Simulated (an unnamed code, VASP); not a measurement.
GaAs: VASP beside the unnamed code

```
Ga As
1.0
     0.04038    2.83109    2.83109
     2.83109    0.04038    2.83109
     2.83109    2.83109    0.04038
Ga As
1 1
Direct
  0.00097 0.00097 0.00097
  0.24903 0.24903 0.24903
```

Change from the starting cell: strained cell.

Alike in both runs: functional r2SCAN; k mesh 9 × 9 × 9; occupations gaussian, width 0.02 eV; no spin polarisation.

The unnamed code relaxed the structure, and its values are those at the end. VASP's run is a single point on that final structure, the one shown.

```csv
,VASP,unnamed code
version,VASP 6.6.1,unnamed code
potentials or method,"VASP PAW PBE potentials, release 64 (Ga_d, As), cutoff 550 eV","scalar-relativistic, plane waves, PAW"
valence electrons in the cell,18,28
```

The unnamed code gave:

- gap on the k mesh at the Fermi level (eV): 1.07
- least direct gap on the mesh (eV): 1.07
- pressure (GPa): 1.8

Q: What did VASP give for the same quantities?

A: gap on the k mesh at the Fermi level (eV): 1.05; least direct gap on the mesh (eV): 1.05; pressure (GPa): 2.0.

VASP's potentials were made for PBE, not for r2SCAN. The functional is the same, so the differences come from potentials, cutoffs and numerics. VASP's potentials hold 18 valence electrons a cell and the unnamed code's 28, so a difference there can come from the potentials and not from the codes. The unnamed code's warnings: stress scf threshold loose.

Run times:

- unnamed code: 20 s of wall time on 4 threads of an Intel Xeon Platinum 8259CL (Skylake/Cascade Lake), started by `dft run input.yaml --threads 4 --pin off --max-ram 8192MiB --backend cpu --events-out ev --progress --plain --runs-dir out`.

Each run was timed once on a host shared with other jobs, which can slow it. The unnamed code's time covers its whole relaxation, of 3 steps. The unnamed code was a development build.
